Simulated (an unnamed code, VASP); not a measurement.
**C: VASP beside the unnamed code**

```
C
1.0
     3.57155    0.00000   -3.57155
     0.00000    3.57155   -3.57155
     3.57155    3.57155    0.00000
C
15
Direct
  0.25000 0.25000 0.25000
  0.25000 0.75000 0.75000
  0.25000 0.75000 0.25000
  0.75000 0.25000 0.75000
  0.75000 0.25000 0.25000
  0.75000 0.75000 0.75000
  0.75000 0.75000 0.25000
  0.12500 0.12500 0.12500
  0.12500 0.12500 0.62500
  0.12500 0.62500 0.12500
  0.12500 0.62500 0.62500
  0.62500 0.12500 0.12500
  0.62500 0.12500 0.62500
  0.62500 0.62500 0.12500
  0.62500 0.62500 0.62500
```

Change from the starting cell: C vacancy; atom 11 moved 0.000 of the way to it and +0.000 Å across, host rigid.

Alike in both runs: task single point; functional PBE; k mesh 6 × 6 × 6; occupations gaussian, width 0.05 eV; no spin polarisation.

```csv
,VASP,unnamed code
version,VASP 6.6.1,unnamed code
potentials or method,"VASP PAW PBE potentials, release 64 (C)","scalar-relativistic, plane waves, PAW"
plane-wave cutoff (eV),520,420
valence electrons in the cell,60,60
```

VASP gave:

| Property | Result |
| --- | --- |
| gap on the k mesh at the Fermi level (eV) | none |
| pressure (GPa) | -5.2 |
| rms of the force components (eV/Å) | 0.955 |

Problem. Which values does the unnamed code return?

Solution. gap on the k mesh at the Fermi level (eV): none; pressure (GPa): -6.2; rms of the force components (eV/Å): 0.962.

Atom by atom the forces differ by 0.008 eV/Å (rms over components). A gap of «none» marks a metal or a gap that the smearing closes.

Cost of the runs:

- unnamed code: 1 s of wall time on 4 threads of an Intel Xeon Platinum 8488C (Sapphire Rapids), started by `dft run input.yaml --threads 4 --pin off --max-ram 8192MiB --backend cpu --events-out ev --progress --plain --runs-dir out`.

Each run was timed once on a host shared with other jobs, which can slow it. A time includes anything else that the run computed. The unnamed code was a development build.
